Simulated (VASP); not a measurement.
Set up this calculation in VASP 6.6.1, as the native input.

```
Task                   : relaxation of cell and atoms
Functional             : PBE
Potentials or basis    : VASP PAW PBE potentials, release 64 (Zn, Cd, Se, S)
Cutoff                 : 500 eV
k mesh                 : 3 × 3 × 1
Occupations            : gaussian, width 0.15 eV
Spin                   : no spin polarisation
Dipole correction      : no
Further INCAR settings : ALGO = Normal; EDIFF = 1e-07; IBRION = 2; EDIFFG = -0.08; NSW = 36; ISIF = 3
```

The structure of ZnCd3Se3S lies in POSCAR:

```
ZnCd3Se3S
1.0
    3.6653590400      0.0000000000      0.0000000000
    0.0000000000      3.6653590400      0.0000000000
    0.0000000000      0.0000000000     11.7517682400
Zn Cd Se S
1 3 3 1
Direct
    0.0000000000      0.0000000000      0.0000000000
    0.0000000000      0.0000000000      0.2711060000
    0.5000000000      0.5000000000      0.5000000000
    0.0000000000      0.0000000000      0.7288940000
    0.5000000000      0.5000000000      0.2681739900
    0.0000000000      0.0000000000      0.5000000000
    0.5000000000      0.5000000000      0.7318260100
    0.5000000000      0.5000000000      0.0000000000
```

The cell was generated, and may not be a known phase.

The input as run:

INCAR

```
SYSTEM = ZnCd3Se3S
  ALGO = Normal
  EDIFF = 1E-7
  EDIFFG = -0.08
  ENCUT = 500
  GGA = PE
  GGA_COMPAT = .FALSE.
  IBRION = 2
  ISIF = 3
  ISMEAR = 0
  LASPH = .TRUE.
  LCHARG = .FALSE.
  LREAL = .FALSE.
  LWAVE = .FALSE.
  NELM = 120
  NELMIN = 4
  NSW = 36
  PREC = Accurate
  SIGMA = 0.15
```

KPOINTS

```
k-points
0
G
  3 3 1
  0 0 0
```

Potentials or basis: VASP PAW PBE potentials, release 64 (Zn, Cd, Se, S).

Command:

```console
$ cat potpaw_PBE.64/Zn/POTCAR potpaw_PBE.64/Cd/POTCAR potpaw_PBE.64/Se/POTCAR potpaw_PBE.64/S/POTCAR > POTCAR
$ mpirun -np 1 vasp_std > vasp.out
```

Results of the run:

The relaxed volume is 26.97 Å³/atom and the relaxed cell is a = 3.912 Å, b = 3.912 Å, c = 14.099 Å, α = 90.00°, β = 90.00°, γ = 90.00°. The space group after relaxing (to 0.1 Å) is P4/mmm (No. 123). The energy gained by relaxing is 246.1 meV/atom and the ionic steps are 21. The pressure after relaxing is -0.1 GPa. The largest force after relaxing is 0.066 eV/Å and the band gap on the k mesh is zero (bands 36 and 37 overlap by 0.51 eV).

Caveat: the k points lie up to 0.54 Å⁻¹ apart in the final cell, too coarse for converged energies and pressures of a metal; the volume moved by over 15 % at a fixed basis, so the end points are rough; semilocal functionals underestimate gaps, and a narrow one can read as zero; the relaxation stopped at a loose force limit of 0.08 eV/Å, so its end isn't a converged minimum.

Run time: 8 min on 1 thread of Intel Xeon 8481C, on a shared host, peak memory 0.27 GiB.
